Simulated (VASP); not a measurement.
Input of a VASP 6.6.1 run:

Contents of INCAR:

```
PREC = Accurate ; ENCUT = 600
EDIFF = 1E-6 ; ISMEAR = 0
SIGMA = 0.02 ; LREAL = False
LASPH = True ; NELM = 80
ALGO = Normal ; ISIF = 4
LWAVE = False ; LCHARG = False
GGA = PE ; IBRION = 2
NSW = 50 ; EDIFFG = -0.01
```

The input KPOINTS:

```
regular mesh
0
Gamma
  12 12 6
```

File POSCAR:

```
ZnS
1.0
    3.7669914800      0.0000000000      0.0000000000
   -1.8834957400      3.2623103176      0.0000000000
    0.0000000000      0.0000000000      6.1766170132
Zn S
2 2
Direct
    0.3333333333      0.6666666667      0.0052197925
    0.6666666667      0.3333333333      0.5052197925
    0.3333333333      0.6666666667      0.3797802075
    0.6666666667      0.3333333333      0.8797802075
```

Potentials or basis: VASP PAW PBE potentials, release 64 (Zn, S).

Command:

```console
$ cat potpaw_PBE.64/Zn/POTCAR potpaw_PBE.64/S/POTCAR > POTCAR
$ mpirun -np 1 vasp_std > vasp.out
```

(1) Predict the band gap on the k mesh.

Answers

(1) 2.36 eV.

Run time: the PBE cell relaxation behind this (4 atoms in its input) needed 7.5 min of wall time on one MPI rank of Intel Xeon 8259CL. The host was shared, so the time is rough.
